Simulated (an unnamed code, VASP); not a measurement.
InAs in VASP and in the unnamed code

```
In As
1.0
     0.00000    3.01297    3.01297
     3.01297    0.00000    3.01297
     3.01297    3.01297    0.00000
In As
1 1
Cartesian
  1.5065 1.5065 1.5065
  0.0000 0.0000 0.0000
```

Alike in both runs: functional LDA; k mesh 10 × 10 × 10; occupations gaussian, width 0.1 eV; no spin polarisation.

The unnamed code relaxed the structure, and its values are those at the end. VASP's run is a single point on that final structure, the one shown.

|  | VASP | unnamed code |
| --- | --- | --- |
| version | VASP 6.6.1 | unnamed code |
| potentials or method | VASP PAW LDA potentials, release 64 (In_d, As), cutoff 520 eV | scalar-relativistic, plane waves, PAW |
| valence electrons in the cell | 18 | 28 |

The unnamed code gave:

```
gap on the k mesh at the Fermi level (eV) : none
pressure (GPa)                            : 0.0
```

What did VASP give for the same quantities?

gap on the k mesh at the Fermi level (eV): none; pressure (GPa): 0.2.

LDA's correlation is that of Perdew and Zunger in VASP and of Perdew and Wang (1992) in the unnamed code. A gap of «none» marks a metal or a gap that the smearing closes. VASP's potentials hold 18 valence electrons a cell and the unnamed code's 28, so a difference there can come from the potentials and not from the codes.

Run times:

|  | VASP | unnamed code |
| --- | --- | --- |
| wall time | not given | 11 s |
| run on | 1 core | 4 threads |
| processor | Intel Xeon 6975P-C | Intel Xeon Platinum 8488C (Sapphire Rapids) |
| launch command | `mpirun -np 1 vasp_std > vasp.out` | `dft run input.yaml --threads 4 --pin off --max-ram 10240MiB --backend cpu --events-out ev --progress --plain --runs-dir out` |

Each run was timed once on a host shared with other jobs, which can slow it. The unnamed code's time covers its whole relaxation, of 5 steps. The unnamed code was a development build.
